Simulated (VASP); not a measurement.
Set up this calculation in VASP 6.6.1, as the native input.

```
Task                   : single point
Functional             : PBE
Potentials or basis    : VASP PAW PBE potentials, release 64 (Li_sv, Tl_d, Se)
Cutoff                 : 520 eV
k mesh                 : 8 × 8 × 8
Occupations            : fermi-dirac, width 0.02 eV
Spin                   : no spin polarisation
Dipole correction      : no
Further INCAR settings : ALGO = Normal; EDIFF = 1e-07; NBANDS = 22
```

The structure of LiTlSe2 lies in POSCAR:

```
LiTlSe2
1.0
    2.1308925953      1.2302714135      6.6953181597
   -2.1308925953      1.2302714135      6.6953181597
    0.0000000000     -2.4605428270      6.6953181597
Li Tl Se
1 1 2
Direct
    1.0123720072      0.0123720072      0.0123720072
    0.4900747424      0.4900747424      0.4900747424
    0.3638114128      0.3638114128      0.3638114128
    0.8837418376      0.8837418376      0.8837418376
```

This cell differs from its parent crystal: uniaxial z strain -3.6%.

The input as run:

INCAR

```
SYSTEM = LiTlSe2
  PREC = Accurate
  ENCUT = 520
  EDIFF = 1E-7
  ISMEAR = -1
  SIGMA = 0.02
  LREAL = .FALSE.
  LASPH = .TRUE.
  NELM = 100
  ALGO = Normal
  ISIF = 2
  LWAVE = .FALSE.
  LCHARG = .TRUE.
  GGA = PE
  LELF = .TRUE.
  LVHAR = .TRUE.
  NBANDS = 22
```

KPOINTS

```
Automatic mesh
0
G
  8 8 8
  0 0 0
```

Potentials or basis: VASP PAW PBE potentials, release 64 (Li_sv, Tl_d, Se).

Command:

```sh
$ cat potpaw_PBE.64/Li_sv/POTCAR potpaw_PBE.64/Tl_d/POTCAR potpaw_PBE.64/Se/POTCAR > POTCAR
$ mpirun -np 1 vasp_std > vasp.out
```

It gave:

```yaml
Largest_force: 0.264 eV/Å
Band_gap_on_the_k_mesh: zero (filled and empty bands touch)
```

Caveat: the cell differs from its parent crystal (uniaxial z strain -3.6%); spin-orbit coupling is left out, which moves the levels of the heavy elements.

Run time: 4 min on 1 thread of Intel(R) Xeon(R) 6975P-C (Granite Rapids), on a shared host, peak memory 0.49 GiB.
